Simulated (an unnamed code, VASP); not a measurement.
## PtSeO in VASP and in the unnamed code

INCAR

```
PREC = Accurate ; ENCUT = 520
EDIFF = 1E-7 ; ISMEAR = -1
SIGMA = 0.02 ; LREAL = F
LASPH = T ; NELM = 60
ALGO = Normal ; ISIF = 2
LWAVE = F ; LCHARG = F
LDIPOL = T ; IDIPOL = 3
DIPOL = 0.5 0.5 0.303 ; GGA = PE
NBANDS = 18
```

Contents of KPOINTS:

```
Automatic mesh
0
Gamma
  12 12 1
```

The input POSCAR:

```
PtSeO
1.0
    3.9073366618      0.0000000000      0.0000000000
   -1.9536683309      3.3838528102      0.0000000000
    0.0000000000      0.0000000000     29.7059848384
Pt O Se
1 1 1
Direct
    0.3333333333      0.6666666667      0.3017786080
    0.6666666667      0.3333333333      0.3340202827
    0.6666666667      0.3333333333      0.2731088647
```

Input for the unnamed code:

```yaml
crystal:
  lattice:
    - [3.9073366618, 0.0, 0.0]
    - [-1.9536683309, 3.3838528102, 0.0]
    - [0.0, 0.0, 29.7059848384]
  atoms:
    - { symbol: Pt, position: [0.3333333333, 0.6666666667, 0.301778608] }
    - { symbol: O, position: [0.6666666667, 0.3333333333, 0.3340202827] }
    - { symbol: Se, position: [0.6666666667, 0.3333333333, 0.2731088647] }
  periodic: [true, true, false]
kpoints:
  mp_grid: { grid: [12, 12, 1] }
  band_path:
    path:
      - [0, 0, 0]
      - [0.5, 0, 0]
      - [0.3333333333333, 0.3333333333333, 0]
      - [0, 0, 0]
    npoints: 10
hamiltonian:
  xc: pbe
scf:
  occupations: { method: fermi_dirac, width: 0.02 }
  n_extra_bands: 4
output:
  forces: true
  stress: true
  eigenvalues: true
```

Alike in both runs: task single point; functional PBE; k mesh 12 × 12 × 1; occupations fermi-dirac, width 0.02 eV; no spin polarisation.

|  | VASP | unnamed code |
| --- | --- | --- |
| version | VASP 6.6.1 | unnamed code |
| potentials or method | VASP PAW PBE potentials, release 64 (Pt, O, Se) | plane waves, PAW |
| plane-wave cutoff (eV) | 520 | 420 |
| valence electrons in the cell | 22 | 40 |

|  | VASP | unnamed code | unnamed code less VASP |
| --- | --- | --- | --- |
| gap on the k mesh at the Fermi level (eV) | 1.31 | 1.31 | +0.003 |
| rms of the force components (eV/Å) | 0.338 | 0.265 | -0.0724 |

Atom by atom the forces differ by 0.073 eV/Å (rms over components). VASP's potentials hold 22 valence electrons a cell and the unnamed code's 40, so a difference there can come from the potentials and not from the codes.

Neither program's run includes spin-orbit coupling.

How long it took:

- unnamed code: 12 s of wall time on 2 threads of an AMD EPYC 7R13 (Zen 3), started by `dft run input.yaml --threads 2 --pin off --max-ram 20275MiB --backend cpu --events-out ev --progress --plain --runs-dir out`.

Each time is that of a single run on a shared host, so it is rough. A time includes anything else that the run computed. The unnamed code was a development build. These times show the scale of the cost.
